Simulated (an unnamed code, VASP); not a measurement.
## One calculation of Sr, two programs

The input INCAR:

```
SYSTEM = Sr
PREC     = Accurate       ! precision mode
ENCUT    = 500            ! plane-wave cutoff, eV
EDIFF    = 1E-6           ! SCF threshold, eV
ISMEAR   = 0              ! smearing method
SIGMA    = 0.05           ! smearing width, eV
LREAL    = .False.        ! projectors in reciprocal space
LASPH    = .True.         ! aspherical terms in the spheres
NELM     = 120            ! most SCF steps
ALGO     = Normal         ! electronic algorithm
ISIF     = 2              ! what is computed and relaxed
LWAVE    = .False.        ! write WAVECAR
LCHARG   = .True.         ! write CHGCAR
GGA      = PE             ! functional
LELF     = .True.         ! ELF
LVHAR    = .True.       
NBANDS   = 11             ! bands
GGA_COMPAT= .False.
```

Contents of KPOINTS:

```
regular mesh
0
Gamma
  10 10 10
  0 0 0
```

Contents of POSCAR:

```
Sr
1.0
    0.0000000000      2.9560689540      2.9560689540
    2.9560689540      0.0000000000      2.9560689540
    2.9560689540      2.9560689540      0.0000000000
Sr
1
Direct
    0.0000000000      0.0000000000      0.0000000000
```

Input for the unnamed code:

```yaml
crystal:
  lattice:
    - [0.0, 2.956068954, 2.956068954]
    - [2.956068954, 0.0, 2.956068954]
    - [2.956068954, 2.956068954, 0.0]
  atoms:
    - { symbol: Sr, position: [0.0, 0.0, 0.0] }
basis:
  ecutwfc: 420
kpoints:
  mp_grid: { grid: [10, 10, 10] }
hamiltonian:
  xc: pbe
scf:
  occupations: { method: gaussian, width: 0.05 }
output:
  forces: true
  stress: true
  eigenvalues: true
```

Alike in both runs: task single point; functional PBE; k mesh 10 × 10 × 10; occupations gaussian, width 0.05 eV; no spin polarisation.

|  | VASP | unnamed code |
| --- | --- | --- |
| version | VASP 6.6.1 | unnamed code |
| potentials or method | VASP PAW PBE potentials, release 64 (Sr_sv) | scalar-relativistic, plane waves, PAW |
| plane-wave cutoff (eV) | 500 | 420 |
| valence electrons in the cell | 10 | 10 |

|  | VASP | unnamed code | unnamed code less VASP |
| --- | --- | --- | --- |
| gap on the k mesh at the Fermi level (eV) | none | none | - |
| pressure (GPa) | 0.7 | 0.7 | 0.00 |

A gap of «none» marks a metal or a gap that the smearing closes. The functional is the same, so the differences come from potentials, cutoffs and numerics.

Cost of the runs:

|  | unnamed code | VASP |
| --- | --- | --- |
| wall time | 2.8 s | not given |
| run on | 1 thread | 1 core |
| processor | not recorded | Intel Xeon Platinum 8259CL (Skylake/Cascade Lake) |
| launch command | `dft run input.yaml --threads 1 --pin off --max-ram 1331MiB --backend cpu --events-out ev --progress --plain --runs-dir out` | `mpirun -np 1 vasp_std > vasp.out` |

Each run was timed once on a host shared with other jobs, which can slow it. A run may also have computed things that aren't shown. The unnamed code was a development build. These times show the scale of the cost.
